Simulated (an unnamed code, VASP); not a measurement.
## C in VASP and in the unnamed code

```
C
1.0
     2.44420    0.00000    0.00000
    -1.22210    2.11674    0.00000
     0.00000    0.00000    3.54232
C
2
Direct
  0.33802 0.67604 0.00000
  0.66198 0.32396 0.00000
```

Change from the starting cell: mode 6 frozen in at +0.020 Å, equal normal strain along x, y and z -0.0083.

Alike in both runs: task single point; functional PBE; dispersion D3(BJ); k mesh 21 × 21 × 12; occupations gaussian, width 0.15 eV; no spin polarisation.

|  | VASP | unnamed code |
| --- | --- | --- |
| version | VASP 6.6.1 | unnamed code |
| potentials or method | VASP PAW PBE potentials, release 64 (C) | scalar-relativistic, plane waves, PAW |
| plane-wave cutoff (eV) | 520 | 520 |
| valence electrons in the cell | 8 | 8 |

|  | VASP | unnamed code | unnamed code less VASP |
| --- | --- | --- | --- |
| gap on the k mesh at the Fermi level (eV) | none | none | - |
| pressure (GPa) | 8.4 | 8.0 | -0.42 |
| traceless stress, the component that is largest in VASP (GPa) | 9.21 | 8.89 | -0.313 |
| rms of the force components (eV/Å) | 1.382 | 1.381 | -0.0006 |

Atom by atom the forces differ by 0.001 eV/Å (rms over components). A gap of «none» marks a metal or a gap that the smearing closes.

Cost of the runs:

- unnamed code: 20 s of wall time on 1 thread of an Arm Neoverse N1, started by `dft run input.yaml --threads 1 --pin off --max-ram 2048MiB --backend cpu --events-out ev --progress --plain --runs-dir out`.

Each time is that of a single run on a host shared with other jobs, which can slow it. A run may also have computed things that aren't shown. The unnamed code was a development build. These times show the scale of the cost.
